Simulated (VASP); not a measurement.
A run of VASP 6.6.1:

File POSCAR:

```
Co
1.0
   -1.4145745000      1.3929095500      1.3921574700
    1.4429802800     -1.3751271500      1.4027808400
    1.4112696000      1.3718222500     -1.3743750600
Co
1
Direct
    0.0000000000      0.0000000000      0.0000000000
```

INCAR.step1

```
SYSTEM = Co
PREC = Accurate
ENCUT = 510
EDIFF = 1E-6
ISMEAR = -1
SIGMA = 0.05
LREAL = .FALSE.
LASPH = .TRUE.
NELM = 200
ALGO = Normal
ISIF = 2
LWAVE = .FALSE.
LCHARG = .TRUE.
ISPIN = 2
MAGMOM = 2
LMAXMIX = 4
GGA = PS
NBANDS = 18
GGA_COMPAT = .FALSE.
NEDOS = 2001
LORBIT = 11
```

The input KPOINTS.step1:

```
Automatic mesh
0
G
  8 7 8
  0 0 0
```

The input INCAR.step2:

```
SYSTEM = Co
PREC = Accurate
ENCUT = 510
EDIFF = 1E-6
ISMEAR = -5
SIGMA = 0.05
LREAL = .FALSE.
LASPH = .TRUE.
NELM = 200
ALGO = Normal
ISIF = 2
LWAVE = .FALSE.
LCHARG = .FALSE.
ISPIN = 2
MAGMOM = 2
LORBIT = 11
LMAXMIX = 4
GGA = PS
NEDOS = 2001
ICHARG = 11
GGA_COMPAT = .FALSE.
```

File KPOINTS.step2:

```
Automatic mesh
0
G
  12 11 12
  0 0 0
```

Potentials or basis: VASP PAW PBE potentials, release 64 (Co_sv).

Command:

```sh
$ cat potpaw_PBE.64/Co_sv/POTCAR > POTCAR
$ cp INCAR.step1 INCAR
$ cp KPOINTS.step1 KPOINTS
$ mpirun -np 1 vasp_std > vasp.out
$ cp INCAR.step2 INCAR
$ cp KPOINTS.step2 KPOINTS
$ mpirun -np 1 vasp_std > vasp.out
```

Hardware: 1 thread of AMD EPYC 7R43 64-Core Processor (Zen 3), with other jobs on the host.

**Question.** How long does it take, and how much memory?

**Answer.** Wall time 5.5 min on 1 thread of AMD EPYC 7R43 64-Core Processor (Zen 3), with other jobs on the host, peak memory 0.25 GiB. Counts: k points 794.
